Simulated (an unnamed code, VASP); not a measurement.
SiSe2 in VASP and in the unnamed code

```
Si Se
1.0
    -2.92503    4.75197    2.91846
     2.92503   -4.75197    2.91846
     2.92503    4.75197   -2.91846
Si Se
2 4
Direct
  0.75000 0.75000 0.00000
  0.25000 0.25000 0.00000
  0.12618 0.22282 0.34900
  0.87382 0.77718 0.65100
  0.37382 0.72282 0.09664
  0.62618 0.27718 0.90336
```

Alike in both runs: task relaxation of cell and atoms; functional PBE; k mesh 8 × 8 × 8; occupations gaussian, width 0.02 eV; no spin polarisation.

|  | VASP | unnamed code |
| --- | --- | --- |
| version | VASP 6.6.1 | unnamed code |
| potentials or method | VASP PAW PBE potentials, release 64 (Si, Se), cutoff 500 eV | scalar-relativistic, plane waves, PAW |
| valence electrons in the cell | 32 | 72 |

|  | VASP | unnamed code | unnamed code less VASP |
| --- | --- | --- | --- |
| gap on the k mesh at the Fermi level, each at its own relaxed structure (eV) | 2.19 | 2.21 | +0.028 |
| relaxed volume (Å³/atom) | 35.99 | 36.70 | +0.718 |
| relaxed cell length with the largest relative difference (Å) | 7.096 | 7.137 | +0.0409 |

VASP's potentials hold 32 valence electrons a cell and the unnamed code's 72, so a difference there can come from the potentials and not from the codes.

Noted on VASP's run: the volume moved by over 15 %.

How long it took:

|  | VASP | unnamed code |
| --- | --- | --- |
| wall time | not given | 46 s |
| run on | 1 core | 4 threads |
| processor | Intel Xeon 6975P-C (Granite Rapids) | AMD EPYC 9R45 (Zen 5) |
| launch command | `mpirun -np 1 vasp_std > vasp.out` | `dft run input.yaml --threads 4 --pin off --max-ram 10240MiB --backend cpu --events-out ev --progress --plain --runs-dir out` |

Each run was timed once on a host shared with other jobs, which can slow it. The unnamed code's time covers its whole relaxation, of 13 steps. The unnamed code was a development build. These times show the scale of the cost.
